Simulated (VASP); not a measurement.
A run of VASP 6.6.1 is set up as follows.

INCAR

```
PREC     = Accurate       # precision mode
ENCUT    = 600            # plane-wave cutoff, eV
EDIFF    = 1E-7           # SCF threshold, eV
ISMEAR   = -1             # smearing method
SIGMA    = 0.05           # smearing width, eV
LREAL    = F              # projectors in reciprocal space
LASPH    = T              # aspherical terms in the spheres
NELM     = 120            # most SCF steps
ALGO     = Normal         # electronic algorithm
ISIF     = 3              # what is computed and relaxed
LWAVE    = F              # write WAVECAR
LCHARG   = F              # write CHGCAR
GGA      = B5             # functional
ALDAX    = 1.0          
AGGAX    = 1.0          
AGGAC    = 1.0          
ALDAC    = 0.0          
IVDW     = 12             # dispersion correction
VDW_S6   = 1.0          
VDW_S8   = 2.6996       
VDW_A1   = 0.4298       
VDW_A2   = 4.2359       
IBRION   = 2              # ionic algorithm
NSW      = 60             # ionic steps
EDIFFG   = -0.01          # ionic threshold
GGA_COMPAT= F            
NELMIN   = 4
```

KPOINTS

```
regular mesh
0
Gamma
  10 10 10
```

Contents of POSCAR:

```
TaC
1.0
    0.0000000000      2.2230000000      2.2230000000
    2.2230000000      0.0000000000      2.2230000000
    2.2230000000      2.2230000000      0.0000000000
Ta C
1 1
Direct
    0.0000000000      0.0000000000      0.0000000000
    0.5000000000      0.5000000000      0.5000000000
```

Potentials or basis: VASP PAW PBE potentials, release 64 (Ta_pv, C).

Command:

```console
$ cat potpaw_PBE.64/Ta_pv/POTCAR potpaw_PBE.64/C/POTCAR > POTCAR
$ mpirun -np 1 vasp_std > vasp.out
```

Task: Predict the relaxed volume.

Result: 11.07 Å³/atom.

Task: What does it give for the dispersion energy per atom?

Result: -1.079 eV.

Task: Estimate the band gap on the k mesh.

Result: Zero (an odd number of electrons rules out a gap without spin polarisation).

Task: What does it give for the relaxed cell?

Result: a = 3.151 Å, b = 3.151 Å, c = 3.151 Å, α = 60.00°, β = 60.00°, γ = 60.00°.

Final structure:
```cif
data_structure
_symmetry_space_group_name_H-M 'P 1'
_symmetry_Int_Tables_number 1
_cell_length_a 3.1514
_cell_length_b 3.1514
_cell_length_c 3.1514
_cell_angle_alpha 60.000
_cell_angle_beta 60.000
_cell_angle_gamma 60.000
_cell_volume 22.13
loop_
_atom_site_label
_atom_site_type_symbol
_atom_site_fract_x
_atom_site_fract_y
_atom_site_fract_z
_atom_site_occupancy
Ta1 Ta 0.00000 0.00000 0.00000 1
C1 C 0.50000 0.50000 0.50000 1
```

Caveat: the dispersion term is far too large for a dense solid, which distorts pressure and volume; the PAW data sets were made with another functional, which shifts forces and pressure a little; spin-orbit coupling is left out, which moves the levels of the heavy elements; an odd number of electrons without spin polarisation forces a metal; a magnetic or distorted state may lie lower. Zero-point motion and thermal expansion aren't in these numbers.

The BLYP+D3(BJ) cell relaxation behind this (2 atoms in its input) took 75 s of wall time on one MPI rank of Intel Xeon 8259CL. The host was shared with other jobs, which can slow a run.
